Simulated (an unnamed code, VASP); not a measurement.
**Two plane-wave programs on TiTe**

INCAR

```
PREC = Accurate
ENCUT = 500
EDIFF = 1E-6
ISMEAR = -1
SIGMA = 0.05
LREAL = F
LASPH = T
NELM = 120
ALGO = Normal
ISIF = 2
LWAVE = F
LCHARG = F
GGA = PE
NBANDS = 16
GGA_COMPAT = F
```

Contents of KPOINTS:

```
Automatic mesh
0
Gamma
  7 7 7
```

File POSCAR:

```
TiTe
1.0
    3.6551407951      0.0000000000      0.0000000000
    0.0000000000      3.6551407951      0.0000000000
    0.0000000000      0.0000000000      3.6551407951
Ti Te
1 1
Direct
    0.0000000000      0.0000000000      0.0000000000
    0.5000000000      0.5000000000      0.5000000000
```

Contents of input.yaml:

```yaml
crystal:
  lattice:
    - [3.6551407951, 0.0, 0.0]
    - [0.0, 3.6551407951, 0.0]
    - [0.0, 0.0, 3.6551407951]
  atoms:
    - { symbol: Ti, position: [0.0, 0.0, 0.0] }
    - { symbol: Te, position: [0.5, 0.5, 0.5] }
hamiltonian:
  xc: pbe
  pseudopotentials: { kind: paw }
kpoints:
  mp_grid: { grid: [7, 7, 7] }
scf:
  occupations: { method: fermi_dirac, width: 0.05 }
output:
  forces: true
  stress: true
  eigenvalues: true
  write_density: true
  write_potential: true
  elf: true
  volumetric_format: npy
```

Alike in both runs: task single point; functional PBE; k mesh 7 × 7 × 7; occupations fermi-dirac, width 0.05 eV; no spin polarisation.

|  | VASP | unnamed code |
| --- | --- | --- |
| version | VASP 6.6.1 | unnamed code |
| potentials or method | VASP PAW PBE potentials, release 64 (Ti_sv, Te) | unnamed-code PAW |
| plane-wave cutoff (eV) | 500 | 420 |
| valence electrons in the cell | 18 | 28 |

```tsv
	VASP	unnamed code	unnamed code less VASP
gap on the k mesh at the Fermi level (eV)	none	none	-
pressure (GPa)	-11.8	-11.8	-0.03
```

A gap of «none» marks a metal or a gap that the smearing closes. VASP's potentials hold 18 valence electrons a cell and the unnamed code's 28, so a difference there can come from the potentials and not from the codes.

Spin-orbit coupling is off throughout.

Cost of the runs:

|  | VASP | unnamed code |
| --- | --- | --- |
| wall time | not given | 1 s |
| run on | 1 core | 2 threads |
| processor | Intel Xeon 8259CL | Arm Neoverse V1 |
| launch command | `mpirun -np 1 vasp_std > vasp.out` | `dft run input.yaml --threads 2 --pin off --max-ram 5632MiB --backend cpu --events-out ev --progress --plain --runs-dir out` |

Each run was timed once on a host shared with other jobs, which can slow it. A run may also have computed things that aren't shown. The unnamed code was a development build.
